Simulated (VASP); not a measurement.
Cd, 3 atoms in the cell. It takes space group P6/mmm (No. 191, hexagonal). The conventional cell has a = 4.953 Å, b = 4.953 Å, c = 2.968 Å, α = 90.00°, β = 90.00°, γ = 120.00°. Within 3.9 Å of Cd (site symmetry 6/mmm) lie 14 Cd at 2.97 to 3.22 Å. Within 3.8 Å of Cd (site symmetry -6m2) lie 11 Cd at 2.86 to 3.22 Å. This isn't the form of Cd at room conditions, which is hcp.

```yaml
Program: VASP 6.6.1
Task: single point
Functional: PBE
Potentials_or_basis: VASP PAW PBE potentials, release 64 (Cd)
Cutoff: 520 eV
k_mesh: 8 × 8 × 10
Occupations: fermi-dirac, width 0.05 eV
Spin: no spin polarisation
Dipole_correction: no
Further_INCAR_settings: ALGO = Normal; EDIFF = 1e-07; NBANDS = 25
```

Potentials or basis: VASP PAW PBE potentials, release 64 (Cd).

Launch:

```bash
$ cat potpaw_PBE.64/Cd/POTCAR > POTCAR
$ mpirun -np 1 vasp_std > vasp.out
```

Hardware: 1 thread of Intel(R) Xeon(R) 6975P-C (Granite Rapids) (shared host).

**Question.** How long does it take, and how much memory?

**Answer.** Run time: 27 s on 1 thread of Intel(R) Xeon(R) 6975P-C (Granite Rapids), with other jobs on the host, peak memory 0.22 GiB. Counts: scf iterations 11, k points 60.
